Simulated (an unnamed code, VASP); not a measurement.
## In3Se in VASP and in the unnamed code

```xyz
4
Lattice="4.8419 0.0000 0.0000 0.0000 4.7009 0.0000 0.0000 0.0000 4.7009" Properties=species:S:1:pos:R:3 pbc="T T T"
In    0.0000    2.3504    2.3504
In    2.4210    0.0000    2.3504
In    2.4210    2.3504    0.0000
Se    0.0000    0.0000    0.0000
```

Change from the starting cell: strain +0.0300 x Voigt [1, 0, 0, 0, 0, 0], atoms carried along.

Alike in both runs: task single point; functional PBE; dispersion D3(BJ); k mesh 10 × 10 × 10; occupations gaussian, width 0.15 eV; no spin polarisation.

|  | VASP | unnamed code |
| --- | --- | --- |
| version | VASP 6.6.1 | unnamed code |
| potentials or method | VASP PAW PBE potentials, release 64 (In_d, Se) | scalar-relativistic, plane waves, PAW |
| plane-wave cutoff (eV) | 520 | 420 |
| valence electrons in the cell | 45 | 55 |

|  | VASP | unnamed code | unnamed code less VASP |
| --- | --- | --- | --- |
| gap on the k mesh at the Fermi level (eV) | none | none | - |
| pressure (GPa) | -1.1 | -1.1 | +0.03 |
| traceless stress, the component that is largest in VASP (GPa) | -0.07 | -0.07 | +0.006 |

A gap of «none» marks a metal or a gap that the smearing closes. VASP's potentials hold 45 valence electrons a cell and the unnamed code's 55, so a difference there can come from the potentials and not from the codes.

How long it took:

- unnamed code: 33 s of wall time on 1 thread of an Arm Neoverse V1, started by `dft run input.yaml --threads 1 --pin off --max-ram 2560MiB --backend cpu --events-out ev --progress --plain --runs-dir out`.

Each time is that of a single run on a host shared with other jobs, which can slow it. A time includes anything else that the run computed. The unnamed code was a development build.
